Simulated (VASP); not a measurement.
Set up this calculation in VASP 6.6.1, as the native input.

* Task: relaxation of cell and atoms
* Functional: PBE
* Potentials or basis: VASP PAW PBE potentials, release 64 (Sn_d, H)
* Cutoff: 500 eV
* k mesh: 3 × 3 × 3
* Occupations: gaussian, width 0.2 eV
* Spin: no spin polarisation
* Dipole correction: no
* Further INCAR settings: ALGO = Normal; EDIFF = 1e-07; IBRION = 2; EDIFFG = -0.08; NSW = 36; ISIF = 3

The structure of Sn4H lies in POSCAR:

```
Sn4H
1.0
    5.0720756600      0.0000000000      0.0000000000
    0.0000000000      5.0720756600      0.0000000000
    0.0000000000      0.0000000000      5.0720756600
Sn H
4 1
Direct
    0.5000000000      0.0000000000      0.0000000000
    0.0000000000      0.5000000000      0.0000000000
    0.0000000000      0.0000000000      0.5000000000
    0.5000000000      0.5000000000      0.5000000000
    0.0000000000      0.0000000000      0.0000000000
```

The cell was generated, and may not be a known phase.

The input as run:

INCAR

```
PREC = Accurate
ENCUT = 500
EDIFF = 1E-7
ISMEAR = 0
SIGMA = 0.2
LREAL = False
LASPH = True
NELM = 120
ALGO = Normal
ISIF = 3
LWAVE = False
LCHARG = False
GGA = PE
IBRION = 2
NSW = 36
EDIFFG = -0.08
GGA_COMPAT = False
NELMIN = 4
```

KPOINTS

```
regular mesh
0
Gamma
  3 3 3
```

Potentials or basis: VASP PAW PBE potentials, release 64 (Sn_d, H).

Run with:

```sh
$ cat potpaw_PBE.64/Sn_d/POTCAR potpaw_PBE.64/H/POTCAR > POTCAR
$ mpirun -np 1 vasp_std > vasp.out
```

It gave:

- Relaxed volume: 23.02 Å³/atom
- Relaxed cell: a = 4.865 Å, b = 4.865 Å, c = 4.865 Å, α = 90.00°, β = 90.00°, γ = 90.00°
- Space group after relaxing (to 0.1 Å): Pm-3m (No. 221)
- Energy gained by relaxing: 44.7 meV/atom
- Ionic steps: 3
- Pressure after relaxing: 0.0 GPa
- Band gap on the k mesh: zero (an odd number of electrons rules out a gap without spin polarisation)

Caveat: the k points lie up to 0.43 Å⁻¹ apart in the final cell, too coarse for converged energies and pressures of a metal; spin-orbit coupling is left out, which moves the levels of the heavy elements.

Run time: 120 s on 1 thread of Intel Xeon 8481C, on a shared host, peak memory 0.24 GiB.
